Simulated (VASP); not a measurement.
# InAs in VASP: a series of runs, part 2 of 2

VASP 6.6.1.

### Step 4. Single point, PBE+D3(BJ)

INCAR

```
ALGO = Normal
DIPOL = 0.5 0.5 0.500
EDIFF = 1E-6
ENCUT = 400
GGA = PE
GGA_COMPAT = F
IDIPOL = 3
ISIF = 2
ISMEAR = 0
IVDW = 12
LASPH = T
LCHARG = F
LDIPOL = T
LREAL = F
LWAVE = F
NBANDS = 16
NELM = 120
NELMDL = -8
PREC = Accurate
SIGMA = 0.01
```

KPOINTS

```
k-points
0
Gamma
  9 9 1
```

POSCAR

```
InAs
1.0
    4.3970000000      0.0000000000      0.0000000000
   -2.1985000000      3.8079137004      0.0000000000
    0.0000000000      0.0000000000     28.0000000000
In As
1 1
Direct
    0.3333333333      0.6666666667      0.5076785714
    0.6666666667      0.3333333333      0.4923214286
```

Potentials or basis: VASP PAW PBE potentials, release 64 (In_d, As).

On the command line:

```
$ cat potpaw_PBE.64/In_d/POTCAR potpaw_PBE.64/As/POTCAR > POTCAR
$ mpirun -np 1 vasp_std > vasp.out
```

OUTCAR:

```text
EDIFF = 1E-6
   ENCUT = 400
   GGA = PE
   ISIF = 2
   ISMEAR = 0
   IVDW = 12
   LASPH = T
   LREAL = F
   NELM = 120
   NELMDL = -8
   PREC = Accurate
 IVDW          = 12

 ion  position               nearest neighbor table
   1  0.333  0.667  0.508-   2 2.57   2 2.57   2 2.57
   2  0.667  0.333  0.492-   1 2.57   1 2.57   1 2.57

  LATTYP: Found a hexagonal cell.
 ALAT       =     4.3970000000
 C/A-ratio  =     6.3679781669

  Lattice vectors:

 A1 = (   4.3970000000,   0.0000000000,   0.0000000000)
 A2 = (  -2.1985000000,   3.8079137004,   0.0000000000)
 A3 = (   0.0000000000,   0.0000000000,  28.0000000000)

Analysis of symmetry for initial positions (statically):
=====================================================================
 Subroutine PRICEL returns:
 Original cell was already a primitive cell.

 Routine SETGRP: Setting up the symmetry group for a
 hexagonal supercell.

 Subroutine GETGRP returns: Found  6 space group operations
 (whereof  6 operations were pure point group operations)
 out of a pool of 24 trial point group operations.

The static configuration has the point symmetry C_3v.
[... 156 lines left out ...]
 cond. band min:      -3.8231487909   @ k =   0.0000   0.0000   0.0000
 fundamental gap:      0.0997206220
 Fermi energy:        -3.8643375275

 k-point     1 :       0.0000    0.0000    0.0000
  band No.  band energies     occupation
      1     -18.3017      2.00000
      2     -18.1717      2.00000
      3     -18.1717      2.00000
      4     -18.0995      2.00000
      5     -18.0995      2.00000
      6     -14.4764      2.00000
[... 205 lines left out ...]
      3     -18.1439      2.00000
      4     -18.1114      2.00000
      5     -18.0803      2.00000
      6     -13.2989      2.00000
[... 8 lines left out ...]
     15       3.2548      0.00000
     16       3.5301      0.00000

------------------------ aborting loop because EDIFF is reached ----------------------------------------

 vacuum level on the upper side and lower side of the slab       (xc-potential included)        -0.303         0.292

 Edisp (eV)   -0.25888

 E8    (eV) :    -0.1275

  FORCE on cell =-STRESS in cart. coord.  units (eV):
  Direction    XX          YY          ZZ          XY          YZ          ZX
  --------------------------------------------------------------------------------------
  -------------------------------------------------------------------------------------
  Total      -0.25078    -0.25078     0.11652    -0.00000    -0.00000     0.00000
  in kB      -0.85704    -0.85704     0.39822    -0.00000    -0.00000     0.00000
  external pressure =       -0.44 kB  Pullay stress =        0.00 kB

 VOLUME and BASIS-vectors are now :
 -----------------------------------------------------------------------------
  energy-cutoff  :      400.00
  volume of cell :      468.82
      direct lattice vectors                 reciprocal lattice vectors
     4.397000000  0.000000000  0.000000000     0.227427792  0.131305497  0.000000000
    -2.198500000  3.807913700  0.000000000     0.000000000  0.262610993  0.000000000
     0.000000000  0.000000000 28.000000000     0.000000000  0.000000000  0.035714286

 POSITION                                       TOTAL-FORCE (eV/Angst)
 -----------------------------------------------------------------------------------
     -0.00000      2.53861     14.21500         0.000000      0.000000      0.318718
      2.19850      1.26930     13.78500        -0.000000      0.000000     -0.318718
 -----------------------------------------------------------------------------------
    total drift:                                0.000001     -0.000000     -0.000392

  FREE ENERGIE OF THE ION-ELECTRON SYSTEM (eV)
  ---------------------------------------------------
  free  energy   TOTEN  =        -7.1337758727 eV

  energy  without entropy=       -7.1337758727  energy(sigma->0) =       -7.13377587

 vacuum level on the upper side and lower side of the slab         0.780         1.387
```

OSZICAR:

```text
N       E                     dE             d eps       ncg     rms          rms(c)
DAV:   1     0.944317927774E+02    0.94432E+02   -0.57364E+03   472   0.609E+02
DAV:   2     0.153168083029E+01   -0.92900E+02   -0.90263E+02   456   0.191E+02
DAV:   3    -0.703560414469E+01   -0.85673E+01   -0.85088E+01   504   0.621E+01
[... 18 lines left out ...]
DAV:  22    -0.687488641905E+01   -0.18982E-04   -0.10646E-06   360   0.324E-03    0.129E-03
DAV:  23    -0.687488948847E+01   -0.30694E-05   -0.51016E-08   424   0.101E-03    0.936E-04
DAV:  24    -0.687489319982E+01   -0.37113E-05   -0.79377E-08   408   0.122E-03    0.265E-04
DAV:  25    -0.687489448680E+01   -0.12870E-05   -0.26335E-08   408   0.505E-04    0.340E-04
DAV:  26    -0.687489488126E+01   -0.39446E-06   -0.34570E-09   392   0.294E-04
   1 F= -.71337759E+01 E0= -.71337759E+01  d E =-.298595E-11
```

stdout:

```text
POSCAR found type information on POSCAR InAs
 POSCAR found :  2 types and       2 ions
 scaLAPACK will be used
 LDA part: xc-table for (Slater+PW92), standard interpolation
 POSCAR, INCAR and KPOINTS ok, starting setup
 FFT: planning ... GRIDC
 FFT: planning ... GRID_SOFT
 FFT: planning ... GRID
 WAVECAR not read
 entering main loop
```

It took 75 s on 1 thread of Intel Xeon 6975P-C (Granite Rapids), shared host; peak memory 0.44 GiB.

Results:

| Property | Result |
| --- | --- |
| Free energy | -7.1338 eV |
| Largest force | 0.319 eV/Å |
| Band gap on the k mesh | 0.10 eV (least direct gap 0.50 eV) |
| Dispersion energy per atom | -0.129 eV |

Forces on the atoms (eV/Å):
```
In   0.000  0.000  0.319
As   0.000  0.000 -0.319
```

Caveat: spin-orbit coupling is left out, which moves the levels of the heavy elements.

### Step 5. Single point, PBE+D3(BJ)

INCAR

```
PREC = Accurate
ENCUT = 400
EDIFF = 1E-6
ISMEAR = 0
SIGMA = 0.01
LREAL = False
LASPH = True
NELM = 120
ALGO = Normal
ISIF = 2
LWAVE = False
LCHARG = False
LDIPOL = True
IDIPOL = 3
DIPOL = 0.5 0.5 0.500
GGA = PE
IVDW = 12
NBANDS = 16
GGA_COMPAT = False
NELMDL = -8
```

KPOINTS

```
Automatic mesh
0
Gamma
  9 9 1
```

POSCAR

```
InAs
1.0
    4.3970000000      0.0000000000      0.0000000000
   -2.1985000000      3.8079137004      0.0000000000
    0.0000000000      0.0000000000     28.0000000000
In As
1 1
Direct
    0.3333333333      0.6666666667      0.5128035714
    0.6666666667      0.3333333333      0.4871964286
```

On the command line:

```
$ cat potpaw_PBE.64/In_d/POTCAR potpaw_PBE.64/As/POTCAR > POTCAR
$ mpirun -np 1 vasp_std > vasp.out
```

Run time: 72 s. Hardware: 1 thread of Intel Xeon 6975P-C (Granite Rapids), shared host; peak memory 0.45 GiB.

It converged, with:

```
Free energy                : -7.1633 eV
Largest force              : 0.209 eV/Å
Band gap on the k mesh     : 0.78 eV
Dispersion energy per atom : -0.129 eV
```

Forces in eV/Å, atoms in the order of the input:
```
In   0.000  0.000 -0.209
As   0.000  0.000  0.209
```

Levels at points of the mesh, in eV from the valence-band top:
```csv
k point,band 7,band 8,band 9,band 10,band 11,band 12
"(0.00, 0.00, 0.00)",-2.34,0.00,0.00,0.78,3.08,4.57
```

Caveat: spin-orbit coupling is left out, which moves the levels of the heavy elements.

### Step 6. Single point, PBE+D3(BJ)

INCAR

```
  ALGO = Normal
  DIPOL = 0.5 0.5 0.500
  EDIFF = 1E-6
  ENCUT = 400
  GGA = PE
  GGA_COMPAT = False
  IDIPOL = 3
  ISIF = 2
  ISMEAR = 0
  IVDW = 12
  LASPH = True
  LCHARG = True
  LDIPOL = True
  LELF = True
  LREAL = False
  LVACPOTAV = True
  LVHAR = True
  LWAVE = False
  NBANDS = 16
  NELM = 120
  NELMDL = -8
  PREC = Accurate
  SIGMA = 0.01
```

KPOINTS

```
k-points
0
Gamma
  9 9 1
```

POSCAR

```
InAs
1.0
    4.3970000000      0.0000000000      0.0000000000
   -2.1985000000      3.8079137004      0.0000000000
    0.0000000000      0.0000000000     28.0000000000
In As
1 1
Direct
    0.3333333333      0.6666666667      0.5179285714
    0.6666666667      0.3333333333      0.4820714286
```

Potentials or basis: VASP PAW PBE potentials, release 64 (In_d, As).

On the command line:

```
$ cat potpaw_PBE.64/In_d/POTCAR potpaw_PBE.64/As/POTCAR > POTCAR
$ mpirun -np 1 vasp_std > vasp.out
```

OUTCAR:

```text
EDIFF = 1E-6
   ENCUT = 400
   GGA = PE
   ISIF = 2
   ISMEAR = 0
   IVDW = 12
   LASPH = True
   LREAL = False
   NELM = 120
   NELMDL = -8
   PREC = Accurate
 IVDW          = 12

 ion  position               nearest neighbor table
   1  0.333  0.667  0.518-   2 2.73   2 2.73   2 2.73
   2  0.667  0.333  0.482-   1 2.73   1 2.73   1 2.73

  LATTYP: Found a hexagonal cell.
 ALAT       =     4.3970000000
 C/A-ratio  =     6.3679781669

  Lattice vectors:
[... 407 lines left out ...]

 Edisp (eV)   -0.25541

 E8    (eV) :    -0.1258

  FORCE on cell =-STRESS in cart. coord.  units (eV):
  Direction    XX          YY          ZZ          XY          YZ          ZX
  --------------------------------------------------------------------------------------
  -------------------------------------------------------------------------------------
  Total      -1.69514    -1.69514    -1.16655    -0.00000     0.00000    -0.00000
  in kB      -5.79314    -5.79314    -3.98669    -0.00000     0.00000    -0.00000
  external pressure =       -5.19 kB  Pullay stress =        0.00 kB

 VOLUME and BASIS-vectors are now :
 -----------------------------------------------------------------------------
  energy-cutoff  :      400.00
  volume of cell :      468.82
      direct lattice vectors                 reciprocal lattice vectors
     4.397000000  0.000000000  0.000000000     0.227427792  0.131305497  0.000000000
    -2.198500000  3.807913700  0.000000000     0.000000000  0.262610993  0.000000000
     0.000000000  0.000000000 28.000000000     0.000000000  0.000000000  0.035714286

 POSITION                                       TOTAL-FORCE (eV/Angst)
 -----------------------------------------------------------------------------------
     -0.00000      2.53861     14.50200        -0.000000     -0.000000     -1.144306
      2.19850      1.26930     13.49800         0.000000      0.000000      1.144306
 -----------------------------------------------------------------------------------
    total drift:                               -0.000000      0.000000     -0.000950

  FREE ENERGIE OF THE ION-ELECTRON SYSTEM (eV)
  ---------------------------------------------------
  free  energy   TOTEN  =        -6.9745053776 eV

  energy  without entropy=       -6.9745053776  energy(sigma->0) =       -6.97450538

 vacuum level on the upper side and lower side of the slab         0.372         1.690
```

OSZICAR:

```text
N       E                     dE             d eps       ncg     rms          rms(c)
DAV:   1     0.927949011470E+02    0.92795E+02   -0.56965E+03   472   0.609E+02
DAV:   2     0.157766177432E+01   -0.91217E+02   -0.89368E+02   456   0.191E+02
DAV:   3    -0.690406893582E+01   -0.84817E+01   -0.84174E+01   512   0.615E+01
[... 18 lines left out ...]
DAV:  22    -0.671906582825E+01   -0.21863E-04   -0.48844E-07   384   0.235E-03    0.682E-04
DAV:  23    -0.671908684104E+01   -0.21013E-04   -0.10221E-06   392   0.247E-03    0.469E-04
DAV:  24    -0.671909208501E+01   -0.52440E-05   -0.10066E-07   392   0.121E-03    0.201E-04
DAV:  25    -0.671909492617E+01   -0.28412E-05   -0.54127E-08   352   0.700E-04    0.226E-04
DAV:  26    -0.671909559243E+01   -0.66626E-06   -0.91711E-09   400   0.389E-04
   1 F= -.69745054E+01 E0= -.69745054E+01  d E =-.267093E-45
```

stdout:

```text
POSCAR found type information on POSCAR InAs
 POSCAR found :  2 types and       2 ions
 scaLAPACK will be used
 LDA part: xc-table for (Slater+PW92), standard interpolation
 POSCAR, INCAR and KPOINTS ok, starting setup
 FFT: planning ... GRIDC
 FFT: planning ... GRID_SOFT
 FFT: planning ... GRID
 WAVECAR not read
 entering main loop
 -----------------------------------------------------------------------------
|                                                                             |
|           W    W    AA    RRRRR   N    N  II  N    N   GGGG   !!!           |
|           W    W   A  A   R    R  NN   N  II  NN   N  G    G  !!!           |
|           W    W  A    A  R    R  N N  N  II  N N  N  G       !!!           |
|           W WW W  AAAAAA  RRRRR   N  N N  II  N  N N  G  GGG   !            |
|           WW  WW  A    A  R   R   N   NN  II  N   NN  G    G                |
|           W    W  A    A  R    R  N    N  II  N    N   GGGG   !!!           |
|                                                                             |
|     Did not find any points to average over, which means that no vacuum     |
|     field-free region was found. Please increase the size of  your cell     |
|     in the dimension of the dipole correction to obtain accurate            |
|     workfunction values.                                                    |
|                                                                             |
 -----------------------------------------------------------------------------
```

Wall time 74 s (1 thread of Intel Xeon 6975P-C (Granite Rapids), shared host); peak memory 0.46 GiB.

Results:

```
Free energy                : -6.9745 eV
Largest force              : 1.144 eV/Å
Band gap on the k mesh     : 0.86 eV (least direct gap 0.87 eV)
Dispersion energy per atom : -0.128 eV
```

Forces in eV/Å, atoms in the order of the input:
```
In   0.000  0.000 -1.144
As   0.000  0.000  1.144
```

Caveat: spin-orbit coupling is left out, which moves the levels of the heavy elements.

### Step 7. Summary

```csv
cell,gap on the mesh (eV),largest force (eV/Å)
"as given, atomic positions A",0.86,0.65
"as given, atomic positions B",none,0.19
"as given, atomic positions C",0.10,0.32
"as given, atomic positions D",0.78,0.21
"as given, atomic positions E",0.86,1.14
```

Alike in all rows: task single point; level PBE+D3(BJ); potentials or basis VASP PAW PBE potentials, release 64 (In_d, As); no spin polarisation; k mesh 9 × 9 × 1; cutoff (eV) 400; smearing gaussian 0.01 eV.

Caveats: spin-orbit coupling is left out, which moves the levels of the heavy elements.

Absolute energies hang on the potentials; compare differences alone.
